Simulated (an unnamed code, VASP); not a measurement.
**BeCdO2 in VASP and in the unnamed code**

```xyz
8
Lattice="2.8237 0.0000 0.0000 -1.4118 2.4454 0.0000 0.0000 0.0000 12.6375" Properties=species:S:1:pos:R:3 pbc="T T T"
Be    0.0000    1.6303    9.4781
Be    1.4118    0.8151    3.1594
Cd    0.0000    0.0000    6.3187
Cd    0.0000    0.0000    0.0000
O     0.0000    1.6303    5.2319
O     1.4118    0.8151   11.5506
O     1.4118    0.8151    7.4055
O     0.0000    1.6303    1.0868
```

Alike in both runs: task relaxation of cell and atoms; functional PBE; k mesh 6 × 6 × 2; occupations gaussian, width 0.1 eV; no spin polarisation.

|  | VASP | unnamed code |
| --- | --- | --- |
| version | VASP 6.6.1 | unnamed code |
| potentials or method | VASP PAW PBE potentials, release 64 (Be, Cd_sv_GW, O) | scalar-relativistic, plane waves, PAW |
| plane-wave cutoff (eV) | 700 | 420 |
| valence electrons in the cell | 68 | 68 |

The unnamed code gave:

- gap on the k mesh at the Fermi level, each at its own relaxed structure (eV): 0.26
- relaxed volume (Å³/atom): 9.99
- relaxed length of the cell vector where the two differ most in proportion (Å): 2.897

Task: What did VASP give for the same quantities?

Result: gap on the k mesh at the Fermi level, each at its own relaxed structure (eV): 0.27; relaxed volume (Å³/atom): 9.95; relaxed length of the cell vector where the two differ most in proportion (Å): 2.892.

The k mesh is coarse, so the values compare programs but aren't converged.

Run times:

|  | VASP | unnamed code |
| --- | --- | --- |
| wall time | not given | 39 s |
| run on | 1 core | 1 thread |
| processor | Intel Xeon Platinum 8259CL (Skylake/Cascade Lake) | Arm Neoverse V1 |
| launch command | `mpirun -np 1 vasp_std > vasp.out` | `dft run input.yaml --threads 1 --pin off --max-ram 2560MiB --backend cpu --events-out ev --progress --plain --runs-dir out` |

Each run was timed once on a host shared with other jobs, which can slow it. The unnamed code's time covers its whole relaxation, of 11 steps. The unnamed code was a development build. These times show the scale of the cost.
